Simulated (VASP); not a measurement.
Wanted: the native input for a VASP 6.6.1 run.

- Task: relaxation of cell and atoms
- Functional: PBE
- Potentials or basis: VASP PAW PBE potentials, release 64 (Li_sv, H, Rh_pv, C)
- Cutoff: 600 eV
- k mesh: 4 × 4 × 4
- Occupations: gaussian, width 0.1 eV
- Spin: no spin polarisation
- Dipole correction: no
- Further INCAR settings: ALGO = Normal; EDIFF = 1e-06; IBRION = 2; EDIFFG = -0.04; NSW = 90; ISIF = 3

The structure of LiH2RhC lies in POSCAR:

```
LiH2RhC
1.0
    4.1787688400      0.0000000000      0.0000000000
    0.0000000000      4.1787688400      0.0000000000
    0.0000000000      0.0000000000      4.1787688400
Li H Rh C
1 2 1 1
Direct
    0.5000000000      0.5000000000      0.5000000000
    0.5000000000      0.0000000000      0.0000000000
    0.0000000000      0.5000000000      0.0000000000
    0.0000000000      0.0000000000      0.0000000000
    0.0000000000      0.0000000000      0.5000000000
```

One way to write it, as run:

INCAR

```
ALGO = Normal
EDIFF = 1E-6
EDIFFG = -0.04
ENCUT = 600
GGA = PE
IBRION = 2
ISIF = 3
ISMEAR = 0
LASPH = T
LCHARG = F
LREAL = F
LWAVE = F
NELM = 80
NSW = 90
PREC = Accurate
SIGMA = 0.1
```

KPOINTS

```
k-points
0
Gamma
  4 4 4
```

Potentials or basis: VASP PAW PBE potentials, release 64 (Li_sv, H, Rh_pv, C).

Command:

```console
$ cat potpaw_PBE.64/Li_sv/POTCAR potpaw_PBE.64/H/POTCAR potpaw_PBE.64/Rh_pv/POTCAR potpaw_PBE.64/C/POTCAR > POTCAR
$ mpirun -np 1 vasp_std > vasp.out
```

It gave:

```
Relaxed volume                        : 9.59 Å³/atom
Relaxed cell                          : a = 3.551 Å, b = 3.551 Å, c = 3.800 Å, α = 90.00°, β = 90.00°, γ = 90.00°
Space group after relaxing (to 0.1 Å) : P4/mmm (No. 123)
Energy gained by relaxing             : 426.3 meV/atom
Ionic steps                           : 9
Pressure after relaxing               : -0.1 GPa
Band gap on the k mesh                : zero (bands 12 and 13 overlap by 3.56 eV)
```

Caveat: the k points lie up to 0.44 Å⁻¹ apart in the final cell, too coarse for converged energies and pressures of a metal; the cutoff is under 1.25 times the usual one of these potentials, so pressure, stress and relaxed cells hold a basis-set (Pulay) error; the volume moved by over 15 % at a fixed basis, so the end points are rough.

Run time: 3.7 min on 1 thread of Intel(R) Xeon(R) Platinum 8259CL CPU @ 2.50GHz (Skylake/Cascade Lake), on a shared host, peak memory 0.24 GiB.
